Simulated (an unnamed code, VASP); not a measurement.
# CuO2 in VASP and in the unnamed code

```xyz
3
Lattice="0.0000 2.4441 2.4441 2.4441 0.0000 2.4441 2.4441 2.4441 0.0000" Properties=species:S:1:pos:R:3 pbc="T T T"
Cu    0.0000    0.0000    0.0000
O     1.2221    1.2221    1.2221
O     3.6662    3.6662    3.6662
```

Alike in both runs: task single point; functional PBE; k mesh 14 × 14 × 14; occupations gaussian, width 0.1 eV; no spin polarisation; Hubbard terms Cu d U = 4.0 eV.

|  | VASP | unnamed code |
| --- | --- | --- |
| version | VASP 6.6.1 | unnamed code |
| potentials or method | VASP PAW PBE potentials, release 64 (Cu_sv_GW, O) | scalar-relativistic, plane waves, PAW |
| plane-wave cutoff (eV) | 820 | 420 |
| valence electrons in the cell | 31 | 31 |

|  | VASP | unnamed code | unnamed code less VASP |
| --- | --- | --- | --- |
| gap on the k mesh at the Fermi level (eV) | none | none | - |
| pressure (GPa) | -4.8 | -2.1 | +2.72 |

The programs project onto different local orbitals, so the same U acts differently, and such runs can settle in different states. A gap of «none» marks a metal or a gap that the smearing closes. The unnamed code's warnings: filled band counts differ across k points.

How long it took:

|  | VASP | unnamed code |
| --- | --- | --- |
| wall time | not given | 7.6 s |
| run on | 1 core | 1 thread |
| processor | Intel Xeon 6975P-C (Granite Rapids) | Arm Neoverse V1 |
| launch command | `mpirun -np 1 vasp_std > vasp.out` | `dft run input.yaml --threads 1 --pin off --max-ram 2560MiB --backend cpu --events-out ev --progress --plain --runs-dir out` |

Each time is that of a single run on a shared host, so it is rough. A run may also have computed things that aren't shown. The unnamed code was a development build.
